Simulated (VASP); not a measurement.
Write the native input for VASP 6.6.1 that does the following.

| Item | Value |
| --- | --- |
| Task | relaxation of the atoms |
| Functional | PBEsol |
| Potentials or basis | VASP PAW PBE potentials, release 64 (Al, As) |
| Cutoff | 450 eV |
| k mesh | 8 × 8 × 8 |
| Occupations | gaussian, width 0.02 eV |
| Spin | no spin polarisation |
| Dipole correction | no |
| Further INCAR settings | ALGO = Normal; EDIFF = 1e-07; IBRION = 2; EDIFFG = -0.002; NSW = 60 |

The structure of AlAs lies in POSCAR:

```
AlAs
1.0
    0.0144565403      2.8511141326      2.8230804103
    2.8511141326      0.0144565403      2.8230804103
    2.8655706729      2.8655706729      0.0000000000
Al As
1 1
Direct
    0.0008044669      0.0008044669     -0.0008044669
    0.2491955331      0.2491955331      0.2508044669
```

This cell differs from its parent crystal: strained cell.

One way to write it, as run:

INCAR

```
PREC = Accurate
ENCUT = 450
EDIFF = 1E-7
ISMEAR = 0
SIGMA = 0.02
LREAL = F
LASPH = T
NELM = 120
ALGO = Normal
ISIF = 2
LWAVE = F
LCHARG = F
GGA = PS
IBRION = 2
NSW = 60
EDIFFG = -0.002
GGA_COMPAT = F
NELMIN = 4
```

KPOINTS

```
Automatic mesh
0
Gamma
  8 8 8
```

Potentials or basis: VASP PAW PBE potentials, release 64 (Al, As).

Command:

```sh
$ cat potpaw_PBE.64/Al/POTCAR potpaw_PBE.64/As/POTCAR > POTCAR
$ mpirun -np 1 vasp_std > vasp.out
```

Results of the run:

```yaml
Energy_gained_by_relaxing: 0.0 meV/atom
Ionic_steps: 2
Pressure_after_relaxing: -0.1 GPa
Band_gap_on_the_k_mesh: 1.27 eV (least direct gap 1.85 eV)
```

Caveat: the cell differs from its parent crystal (strained cell); the PAW data sets were made with another functional, which shifts forces and pressure a little.

Run time: 61 s on 1 thread of Intel Xeon 8259CL, on a shared host, peak memory 0.17 GiB.
